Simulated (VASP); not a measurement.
## In: single point with PBEsol

The system is In.

```
CELL_PARAMETERS angstrom
3.28804 0.00000 0.00000
-1.64402 2.84752 0.00000
0.00000 0.00000 10.93700
ATOMIC_POSITIONS crystal
In 0.00000 0.00000 0.00000
In 0.33333 0.66667 0.25000
In 0.00000 0.00000 0.50000
In 0.66667 0.33333 0.75000
```

This isn't the form of In at room conditions, which is tetragonal.

```
Program             : VASP 6.6.1
Task                : single point
Functional          : PBEsol
Potentials or basis : VASP PAW PBE potentials, release 64 (In_d)
Cutoff              : 520 eV
k mesh              : 15 × 15 × 4
Occupations         : gaussian, width 0.1 eV
Spin                : no spin polarisation
```

```yaml
Pressure: 0.0 GPa
Band_gap_on_the_k_mesh: zero (bands 26 and 27 overlap by 4.59 eV)
```

Levels at points of the mesh, in eV from the Fermi level:
| k point | band 24 | band 25 | band 26 | band 27 | band 28 | band 29 |
| --- | --- | --- | --- | --- | --- | --- |
| (0.00, 0.00, 0.00) | -4.55 | -3.55 | 2.88 | 2.88 | 8.75 | 8.75 |
| (0.00, 0.00, 0.50) | -6.58 | -0.85 | -0.85 | 7.08 | 7.08 | 9.00 |

It took 2.9 min on 1 thread of Intel(R) Xeon(R) 6975P-C (Granite Rapids), with other jobs on the host, peak memory 0.34 GiB.

Caveat: the PAW data sets were made with another functional, which shifts forces and pressure a little; spin-orbit coupling is left out, which moves the levels of the heavy elements.
